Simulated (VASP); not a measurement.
Runs of VASP 6.6.1 on HfSi11N16 (a cell with a defect). The cell holds a defect, 28 atoms: a = 7.663 Å, b = 7.663 Å, c = 5.852 Å, α = 90.00°, β = 90.00°, γ = 120.00°. 

```csv
level,potentials or basis,k mesh,cutoff (eV),smearing,gap on the mesh (eV),pressure (GPa),largest force (eV/Å)
PBE,"VASP PAW PBE potentials, release 64 (Si, N, Hf_pv)","1 × 1 × 1, shifted",520,gaussian 0.01 eV,(a),10.0,0.16
LDA,"VASP PAW LDA potentials, release 64 (Si, N, Hf_pv)","1 × 1 × 1, shifted",520,fermi-dirac 0.01 eV,4.26,(b),0.23
PBE,"VASP PAW PBE potentials, release 64 (Si, N, Hf_pv)",1 × 1 × 1,520,fermi-dirac 0.01 eV,-,10.1,0.85
r2SCAN,"VASP PAW PBE potentials, release 64 (Si, N, Hf_pv)","1 × 1 × 1, shifted",580,fermi-dirac 0.01 eV,4.94,4.9,0.27
```

Alike in all rows: task single point; no spin polarisation; cell as given.

Problem. Estimate the missing entries.

Solution. (a) 4.43; (b) 1.6.

Caveats: some runs use coarse meshes; spin-orbit coupling is left out, which moves the levels of the heavy elements; the PAW data sets were made with another functional, which shifts forces and pressure a little (at least some runs).

A k mesh can miss the band edges, and the runs leave out spin-orbit coupling on Hf.

Wall-clock times with 28 atoms in the input: PBE single point (2 runs), 79 s to 4 min each; r2SCAN single point, 7.7 min; LDA single point, 8 min. They ran on one MPI rank of Intel Xeon (Emerald Rapids) or Intel Xeon 8481C. Launch command of the longest: `mpirun -np 1 vasp_std > vasp.out`. Each time covers all that its run computed. The hosts were shared with other jobs, which can slow a run.
